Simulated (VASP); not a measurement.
Input of a VASP 6.6.1 run:

Contents of INCAR:

```
SYSTEM = Na
ALGO = Normal
EDIFF = 1E-6
ENCUT = 400
GGA = PE
GGA_COMPAT = .False.
ISIF = 2
ISMEAR = 0
LASPH = .True.
LCHARG = .True.
LELF = .True.
LREAL = .False.
LVHAR = .True.
LWAVE = .False.
NBANDS = 10
NELM = 120
PREC = Accurate
SIGMA = 0.1
```

Contents of KPOINTS:

```
k-points
0
Gamma
  4 4 4
  0 0 0
```

The input POSCAR:

```
Na
1.0
    0.0000000000      6.0151950000      6.0151950000
    6.0151950000      0.0000000000      6.0151950000
    6.0151950000      6.0151950000      0.0000000000
Na
1
Direct
    0.5000000000      0.5000000000      0.5000000000
```

Potentials or basis: VASP PAW PBE potentials, release 64 (Na_pv).

Launch:

```console
$ cat potpaw_PBE.64/Na_pv/POTCAR > POTCAR
$ mpirun -np 1 vasp_std > vasp.out
```

Problem. Estimate the band gap on the k mesh.

Solution. Zero (an odd number of electrons rules out a gap without spin polarisation).

Problem. Estimate the pressure.

Solution. -0.1 GPa.

The PBE single point behind this needed 29 s of wall time on one MPI rank of AMD EPYC 7R43 (Zen 3). The host was shared with other jobs, which can slow a run.
